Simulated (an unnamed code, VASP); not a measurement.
## One calculation of Se, two programs

```
CELL_PARAMETERS angstrom
4.59326 0.00000 0.00000
-2.29663 3.97788 0.00000
0.00000 0.00000 5.54683
ATOMIC_POSITIONS crystal
Se 0.00000 0.00000 0.25000
Se 0.00000 0.00000 0.75000
Se 0.33333 0.66667 0.75000
Se 0.66667 0.33333 0.25000
```

Alike in both runs: functional r2SCAN; k mesh 12 × 12 × 10; occupations gaussian, width 0.1 eV; no spin polarisation.

The unnamed code relaxed the structure, and its values are those at the end. VASP's run is a single point on that final structure, the one shown.

|  | VASP | unnamed code |
| --- | --- | --- |
| version | VASP 6.6.1 | unnamed code |
| potentials or method | VASP PAW PBE potentials, release 64 (Se) | scalar-relativistic, plane waves, PAW |
| plane-wave cutoff (eV) | 520 | 500 |
| valence electrons in the cell | 24 | 64 |

|  | VASP | unnamed code | unnamed code less VASP |
| --- | --- | --- | --- |
| gap on the k mesh at the Fermi level (eV) | none | none | - |
| pressure (GPa) | -0.1 | 0.0 | +0.06 |

VASP's potentials were made for PBE, not for r2SCAN. A gap of «none» marks a metal or a gap that the smearing closes. VASP's potentials hold 24 valence electrons a cell and the unnamed code's 64, so a difference there can come from the potentials and not from the codes.
